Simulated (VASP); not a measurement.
# WS2 (v_r1.a) in VASP: single point with PBEsol+D4

Aim: the single point of WS2 (v_r1.a) with PBEsol+D4.

Program: VASP 6.6.1. These are calculated values, not measurements. Logs are shortened: lines on timing, memory, paths and dates and some standing lists are left out, and cuts for length are marked.

**1. The cell of the first run**

The cell holds a slab with vacuum, 3 atoms: a = 3.160 Å, b = 3.160 Å, c = 24.540 Å, α = 90.00°, β = 90.00°, γ = 120.00°.

**2. Single point, PBEsol+D4**

File INCAR:

```
  PREC = Accurate
  ENCUT = 400
  EDIFF = 1E-6
  ISMEAR = 0
  SIGMA = 0.04
  LREAL = F
  LASPH = T
  NELM = 120
  ALGO = Normal
  ISIF = 2
  LWAVE = F
  LCHARG = F
  LDIPOL = T
  IDIPOL = 3
  DIPOL = 0.5 0.5 0.377
  GGA = PS
  IVDW = 13
  NBANDS = 20
  GGA_COMPAT = F
  NELMDL = -8
```

File KPOINTS:

```
regular mesh
0
Gamma
  12 12 1
```

File POSCAR:

```
WS2
1.0
    3.1601062658      0.0000000000      0.0000000000
   -1.5800531329      2.7367323049      0.0000000000
    0.0000000000      0.0000000000     24.5400000000
S W
2 1
Direct
    0.6666666667      0.3333333333      0.3135942791
    0.6666666667      0.3333333333      0.4406468148
    0.3333333333      0.6666666667      0.3771241701
```

Potentials or basis: VASP PAW PBE potentials, release 64 (S, W_sv).

The run is started by

```
cat potpaw_PBE.64/S/POTCAR potpaw_PBE.64/W_sv/POTCAR > POTCAR
mpirun -np 1 vasp_std > vasp.out
```

OUTCAR:

```text
PREC = Accurate
   ENCUT = 400
   EDIFF = 1E-6
   ISMEAR = 0
   LREAL = F
   LASPH = T
   NELM = 120
   ISIF = 2
   GGA = PS
   IVDW = 13
   NELMDL = -8

 ion  position               nearest neighbor table
   1  0.667  0.333  0.314-   3 2.40   3 2.40   3 2.40
   2  0.667  0.333  0.441-   3 2.40   3 2.40   3 2.40
   3  0.333  0.667  0.377-   2 2.40   2 2.40   2 2.40   1 2.40   1 2.40   1 2.40

  LATTYP: Found a hexagonal cell.
 ALAT       =     3.1601062658
 C/A-ratio  =     7.7655616413

  Lattice vectors:

 A1 = (   3.1601062658,   0.0000000000,   0.0000000000)
 A2 = (  -1.5800531329,   2.7367323049,   0.0000000000)
 A3 = (   0.0000000000,   0.0000000000,  24.5400000000)

Analysis of symmetry for initial positions (statically):
=====================================================================
 Subroutine PRICEL returns:
 Original cell was already a primitive cell.

 Routine SETGRP: Setting up the symmetry group for a
 hexagonal supercell.

 Subroutine GETGRP returns: Found 12 space group operations
 (whereof  6 operations were pure point group operations)
 out of a pool of 24 trial point group operations.

The static configuration has the point symmetry C_3v.
 The point group associated with its full space group is D_3h.

Analysis of symmetry for dynamics (positions and initial velocities):
=====================================================================
 Subroutine PRICEL returns:
 Original cell was already a primitive cell.

 Routine SETGRP: Setting up the symmetry group for a
 hexagonal supercell.

 Subroutine GETGRP returns: Found 12 space group operations
 (whereof  6 operations were pure point group operations)
 out of a pool of 24 trial point group operations.

The dynamic configuration has the point symmetry C_3v.
 The point group associated with its full space group is D_3h.

 Subroutine INISYM returns: Found 12 space group operations
 (whereof  6 operations are pure point group operations),
 and found     1 'primitive' translations

----------------------------------------------------------------------------------------

                                     Primitive cell

  volume of cell :     212.2309

  direct lattice vectors                    reciprocal lattice vectors
     3.160106266  0.000000000  0.000000000     0.316445055  0.182699637  0.000000000
    -1.580053133  2.736732305  0.000000000     0.000000000  0.365399275  0.000000000
     0.000000000  0.000000000 24.540000000     0.000000000  0.000000000  0.040749796

  length of vectors
     3.160106266  3.160106266 24.540000000     0.365399275  0.365399275  0.040749796

  position of ions in fractional coordinates (direct lattice)
     0.666666667  0.333333333  0.313594279
     0.666666667  0.333333333  0.440646815
     0.333333333  0.666666667  0.377124170

  ion indices of the primitive-cell ions
   primitive index   ion index
                 1           1
                 2           2
                 3           3

----------------------------------------------------------------------------------------

 KPOINTS: regular mesh

Automatic generation of k-mesh.
 Grid dimensions read from file:
 generate k-points for:   12   12    1

 Generating k-lattice:

  Cartesian coordinates                     Fractional coordinates (reciprocal lattice)
     0.026370421  0.015224970  0.000000000     0.083333333 -0.000000000  0.000000000
     0.000000000  0.030449940  0.000000000     0.000000000  0.083333333  0.000000000
     0.000000000  0.000000000  0.040749796     0.000000000  0.000000000  1.000000000

  Length of vectors
     0.030449940  0.030449940  0.040749796

  Shift w.r.t. Gamma in fractional coordinates (k-lattice)
     0.000000000  0.000000000  0.000000000

 Subroutine IBZKPT returns following result:
 ===========================================

 Found     19 irreducible k-points:

 Following reciprocal coordinates:
            Coordinates               Weight
  0.000000  0.000000  0.000000      1.000000
  0.083333  0.000000  0.000000      6.000000
  0.166667  0.000000  0.000000      6.000000
  0.250000  0.000000  0.000000      6.000000
  0.333333  0.000000  0.000000      6.000000
  0.416667  0.000000  0.000000      6.000000
[... 11 lines left out ...]
  0.333333  0.250000  0.000000     12.000000
  0.333333  0.333333  0.000000      2.000000
   k-points           NKPTS =     19   k-points in BZ     NKDIM =     19   number of bands    NBANDS=     20
   number of dos      NEDOS =    301   number of ions     NIONS =      3
   total plane-waves  NPLWV =  92160
   dimension x,y,z NGX =    24 NGY =   24 NGZ =  160
   dimension x,y,z NGXF=    48 NGYF=   48 NGZF=  320
   ions per type =               2   1
   NGX,Y,Z   is equivalent  to a cutoff of  12.63, 12.63, 10.84 a.u.
   NGXF,Y,Z  is equivalent  to a cutoff of  25.25, 25.25, 21.68 a.u.
 SYSTEM =  unknown system
   PREC   = accura    normal or accurate (medium, high low for compatibility)
   ISTART =      0    job   : 0-new  1-cont  2-samecut
   ICHARG =      2    charge: 1-file 2-atom 10-const
   ISPIN  =      1    spin polarized calculation?
   LNONCOLLINEAR =      F non collinear calculations
   LSORBIT =      F    spin-orbit coupling
   LASPH  =      T    aspherical Exc in radial PAW
   ENCUT  =  400.0 eV  29.40 Ry    5.42 a.u.   5.15  5.15 40.02*2*pi/ulx,y,z
   NELM   =    120;   NELMIN=  2; NELMDL= -8     # of ELM steps
   EDIFF  = 0.1E-05   stopping-criterion for ELM
   LREAL  =      F    real-space projection
   EDIFFG = 0.1E-04   stopping-criterion for IOM
   NSW    =      0    number of steps for IOM
   IBRION =     -1    ionic relax: 0-MD 1-quasi-New 2-CG
   NFREE  =      0    steps in history (QN), initial steepest desc. (CG)
   ISIF   =      2    stress and relaxation
   ISYM   =      2    0-nonsym 1-usesym 2-fastsym
   POTIM  = 0.5000    time-step for ionic-motion
   TEBEG  =    0.0;   TEEND  =   0.0 temperature during run
   PSTRESS=    0.0 pullay stress
   NELECT =      26.0000    total number of electrons
   NUPDOWN=      -1.0000    fix difference up-down
   EMIN   =  10.00;   EMAX   =-10.00  energy-range for DOS
   EFERMI =   0.00;   METHOD = LEGACY
   ISMEAR =     0;   SIGMA  =   0.04  broadening in eV -4-tet -1-fermi 0-gaus
   EFERMI_NEDOS =   21; number of points for ismear=-14 and -15
   IALGO  =     38    algorithm
   IMIX   =      4    mixing-type and parameters
     AMIX     =   0.40;   BMIX     =  1.00
     AMIX_MAG =   1.60;   BMIX_MAG =  1.00
  volume/ion in A,a.u.               =      70.74       477.40
  Fermi-wavevector in a.u.,A,eV,Ry     =   0.813073  1.536486  8.994653  0.661088
  Thomas-Fermi vector in A             =   1.922732
   LORBIT       =      0    0 simple, 1 ext, 2 COOP (PROOUT), +10 PAW based schemes
   GGA     = PS    functional components
   LHFCALC =     F    Hartree Fock is set to
   AEXX    =    0.0000 exact exchange contribution
   IVDW    =    13    specifies the selected vdW correction
   LEPSILON=     F    determine dielectric tensor
   LRPA    =     F    only Hartree local field effects (RPA)
 non-spin polarized calculation
 Gauss-broadening in eV      SIGMA  =   0.04
  energy-cutoff  :      400.00
  volume of cell :      212.23
 maximum number of plane-waves:      3877
 NGX is ok and might be reduce to    24
   NGX = 11   NGY = 11   NGZ = 81

 dipolmoment           0.000000      0.000000     -0.000002 electrons x Angstroem

 number of electron      25.9999997 magnetization

 dipolmoment           0.000000      0.000000      0.001217 electrons x Angstroem

 Free energy of the ion-electron system (eV)
  ---------------------------------------------------
  ext. energy  EPLUGINS =         0.00000000
  ---------------------------------------------------
  free energy    TOTEN  =       -25.24570116 eV

  energy without entropy =      -25.24570116  energy(sigma->0) =      -25.24570116

 E-fermi :  -2.4248     XC(G=0):  -3.1825

 val. band max:       -2.6049564550   @ k =   0.3333   0.3333   0.0000
 cond. band min:      -0.7373800002   @ k =   0.3333   0.3333   0.0000
 fundamental gap:      1.8675764549
 Fermi energy:        -2.4247924387

 k-point     1 :       0.0000    0.0000    0.0000
  band No.  band energies     occupation
      1     -76.5187      2.00000
      2     -40.7861      2.00000
      3     -40.6092      2.00000
      4     -40.6092      2.00000
      5     -17.4587      2.00000
      6     -15.7477      2.00000
[... 12 lines left out ...]
     19       2.8471      0.00000
     20       3.0303      0.00000

 k-point     2 :       0.0833    0.0000    0.0000
  band No.  band energies     occupation
      1     -76.5174      2.00000
      2     -40.7815      2.00000
      3     -40.6342      2.00000
      4     -40.6150      2.00000
      5     -17.3394      2.00000
      6     -15.7048      2.00000
[... 12 lines left out ...]
     19       2.9874      0.00000
     20       3.3285      0.00000

 k-point     3 :       0.1667    0.0000    0.0000
  band No.  band energies     occupation
      1     -76.5140      2.00000
      2     -40.7692      2.00000
      3     -40.7020      2.00000
      4     -40.6307      2.00000
      5     -16.9996      2.00000
      6     -15.5830      2.00000
[... 12 lines left out ...]
     19       3.3938      0.00000
     20       3.8501      0.00000

 k-point     4 :       0.2500    0.0000    0.0000
  band No.  band energies     occupation
      1     -76.5093      2.00000
      2     -40.7933      2.00000
      3     -40.7523      2.00000
      4     -40.6522      2.00000
      5     -16.4940      2.00000
      6     -15.4037      2.00000
[... 12 lines left out ...]
     19       4.0211      0.00000
     20       4.4992      0.00000

 k-point     5 :       0.3333    0.0000    0.0000
  band No.  band energies     occupation
      1     -76.5046      2.00000
      2     -40.8832      2.00000
      3     -40.7353      2.00000
      4     -40.6736      2.00000
      5     -15.9202      2.00000
      6     -15.2063      2.00000
[... 12 lines left out ...]
     19       4.6796      0.00000
     20       4.8220      0.00000

 k-point     6 :       0.4167    0.0000    0.0000
  band No.  band energies     occupation
      1     -76.5011      2.00000
      2     -40.9482      2.00000
      3     -40.7228      2.00000
      4     -40.6891      2.00000
      5     -15.4337      2.00000
      6     -15.0471      2.00000
[... 12 lines left out ...]
     19       4.9468      0.00000
     20       5.1291      0.00000

 k-point     7 :       0.5000    0.0000    0.0000
  band No.  band energies     occupation
      1     -76.4999      2.00000
      2     -40.9718      2.00000
      3     -40.7182      2.00000
      4     -40.6948      2.00000
      5     -15.2350      2.00000
      6     -14.9851      2.00000
[... 12 lines left out ...]
     19       5.0538      0.00000
     20       5.3752      0.00000
[... 162 lines left out ...]
 k-point    15 :       0.3333    0.1667    0.0000
  band No.  band energies     occupation
      1     -76.4999      2.00000
      2     -40.9266      2.00000
      3     -40.7418      2.00000
      4     -40.7183      2.00000
      5     -15.2595      2.00000
      6     -14.9638      2.00000
[... 12 lines left out ...]
     19       5.7201      0.00000
     20       5.9285      0.00000

 k-point    16 :       0.4167    0.1667    0.0000
  band No.  band energies     occupation
      1     -76.4988      2.00000
      2     -40.9423      2.00000
      3     -40.7517      2.00000
      4     -40.7143      2.00000
      5     -15.0845      2.00000
      6     -14.9035      2.00000
[... 12 lines left out ...]
     19       6.1034      0.00000
     20       6.7336      0.00000

 k-point    17 :       0.2500    0.2500    0.0000
  band No.  band energies     occupation
      1     -76.4999      2.00000
      2     -40.9052      2.00000
      3     -40.7639      2.00000
      4     -40.7183      2.00000
      5     -15.2675      2.00000
      6     -14.9566      2.00000
[... 12 lines left out ...]
     19       5.5015      0.00000
     20       5.9495      0.00000

 k-point    18 :       0.3333    0.2500    0.0000
  band No.  band energies     occupation
      1     -76.4982      2.00000
      2     -40.9095      2.00000
      3     -40.8003      2.00000
      4     -40.7120      2.00000
      5     -14.9974      2.00000
      6     -14.8533      2.00000
[... 12 lines left out ...]
     19       5.2126      0.00000
     20       6.5801      0.00000

 k-point    19 :       0.3333    0.3333    0.0000
  band No.  band energies     occupation
      1     -76.4975      2.00000
      2     -40.8809      2.00000
      3     -40.8441      2.00000
      4     -40.7098      2.00000
      5     -14.8992      2.00000
      6     -14.8090      2.00000
[... 12 lines left out ...]
     19       4.5489      0.00000
     20       6.7719      0.00000

------------------------ aborting loop because EDIFF is reached ----------------------------------------

 vacuum level on the upper side and lower side of the slab       (xc-potential included)         0.003        -0.021

  DFT-D4 for vdW energy calculation

  Edisp (eV):   -0.51633

  FORCE on cell =-STRESS in cart. coord.  units (eV):
  Direction    XX          YY          ZZ          XY          YZ          ZX
  --------------------------------------------------------------------------------------
  -------------------------------------------------------------------------------------
  Total      -0.87195    -0.87195     0.08238     0.00000    -0.00000     0.00000
  in kB      -6.58251    -6.58251     0.62187     0.00000    -0.00000     0.00000
  external pressure =       -4.18 kB  Pullay stress =        0.00 kB

 VOLUME and BASIS-vectors are now :
 -----------------------------------------------------------------------------
  energy-cutoff  :      400.00
  volume of cell :      212.23
      direct lattice vectors                 reciprocal lattice vectors
     3.160106266  0.000000000  0.000000000     0.316445055  0.182699637  0.000000000
    -1.580053133  2.736732305  0.000000000     0.000000000  0.365399275  0.000000000
     0.000000000  0.000000000 24.540000000     0.000000000  0.000000000  0.040749796

 POSITION                                       TOTAL-FORCE (eV/Angst)
 -----------------------------------------------------------------------------------
      1.58005      0.91224      7.69560         0.000000     -0.000000     -0.032531
      1.58005      0.91224     10.81347         0.000000     -0.000000      0.032531
     -0.00000      1.82449      9.25463        -0.000000      0.000000      0.000000
 -----------------------------------------------------------------------------------
    total drift:                               -0.000000      0.000000      0.179914

  FREE ENERGIE OF THE ION-ELECTRON SYSTEM (eV)
  ---------------------------------------------------
  free  energy   TOTEN  =       -25.7620296255 eV

  energy  without entropy=      -25.7620296255  energy(sigma->0) =      -25.76202963

 vacuum level on the upper side and lower side of the slab         3.128         3.103
```

It took 2.1 min on 1 thread of Intel Xeon 8259CL, shared host; peak memory 0.3 GiB.

What came out:

| Quantity | Value |
| --- | --- |
| Free energy | -25.7620 eV |
| Largest force | 0.033 eV/Å |
| Band gap on the k mesh | 1.87 eV, direct |
| Dispersion energy per atom | -0.172 eV |

Forces in eV/Å, atoms in the order of the input:
```
S    0.000  0.000 -0.033
S    0.000  0.000  0.033
W    0.000  0.000  0.000
```

Caveat: the PAW data sets were made with another functional, which shifts forces and pressure a little; spin-orbit coupling is left out, which moves the levels of the heavy elements.
